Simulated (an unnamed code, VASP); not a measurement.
Ge2H in VASP and in the unnamed code

Contents of INCAR:

```
PREC = Accurate ; ENCUT = 520
EDIFF = 1E-6 ; ISMEAR = 0
SIGMA = 0.1 ; LREAL = F
LASPH = T ; NELM = 150
ALGO = Normal ; ISIF = 2
LWAVE = F ; LCHARG = F
ISPIN = 2 ; MAGMOM = 0 0 1
LORBIT = 11 ; LDIPOL = T
IDIPOL = 3 ; DIPOL = 0.5 0.5 0.256
GGA = PE ; IVDW = 12
NBANDS = 26
```

Contents of KPOINTS:

```
Automatic mesh
0
Gamma
  9 9 1
```

POSCAR

```
Ge2H
1.0
    4.0226895460      0.0000000000      0.0000000000
   -2.0113447730      3.4837513384      0.0000000000
    0.0000000000      0.0000000000     17.6842610184
Ge H
2 1
Direct
    0.3333333333      0.6666666667      0.2648830513
    0.6666666667      0.3333333333      0.2261898304
    1.1111111111     -0.1111111111      0.2756270682
```

Input for the unnamed code:

```yaml
crystal:
  lattice:
    - [4.022689546, 0.0, 0.0]
    - [-2.011344773, 3.4837513384, 0.0]
    - [0.0, 0.0, 17.6842610184]
  atoms:
    - { symbol: Ge, position: [0.3333333333, 0.6666666667, 0.2648830513] }
    - { symbol: Ge, position: [0.6666666667, 0.3333333333, 0.2261898304] }
    - { symbol: H, position: [1.1111111111, -0.1111111111, 0.2756270682], spin: 1.0 }
basis:
  ecutwfc: 420
kpoints:
  mp_grid: { grid: [9, 9, 1] }
hamiltonian:
  xc: pbe
  pseudopotentials: { kind: paw, paw: { folder: soft_1 } }
  dispersion: d3bj
scf:
  occupations: { method: gaussian, width: 0.1 }
output:
  forces: true
  eigenvalues: true
  populations: true
magnetization:
  spin_polarized: true
efield:
  axis: 3
  dipole_correction: true
  ramp_width: 0.04
```

Alike in both runs: task single point; functional PBE; dispersion D3(BJ); k mesh 9 × 9 × 1; occupations gaussian, width 0.1 eV; collinear spin.

|  | VASP | unnamed code |
| --- | --- | --- |
| version | VASP 6.6.1 | unnamed code |
| potentials or method | VASP PAW PBE potentials, release 64 (Ge_d, H) | scalar-relativistic, plane waves, PAW |
| plane-wave cutoff (eV) | 520 | 420 |
| valence electrons in the cell | 29 | 29 |

VASP gave:

* gap on the k mesh at the Fermi level (eV): none
* rms of the force components (eV/Å): 0.690
* net moment per atom (μB): 0.00

Problem. What did the unnamed code give for the same quantities?

Solution. gap on the k mesh at the Fermi level (eV): none; rms of the force components (eV/Å): 0.698; net moment per atom (μB): 0.00.

Atom by atom the forces differ by 0.009 eV/Å (rms over components). A gap of «none» marks a metal or a gap that the smearing closes. The unnamed code's warnings: seeded moment not kept.

Cost of the runs:

|  | VASP | unnamed code |
| --- | --- | --- |
| wall time | not given | 46 s |
| run on | 1 core | 1 thread |
| processor | Intel Xeon 6975P-C (Granite Rapids) | Arm Neoverse V2 |
| launch command | `mpirun -np 1 vasp_std > vasp.out` | `dft run input.yaml --threads 1 --pin off --max-ram 3072MiB --backend cpu --events-out ev --progress --plain --runs-dir out` |

Each run was timed once on a host shared with other jobs, which can slow it. A time includes anything else that the run computed. The unnamed code was a development build.
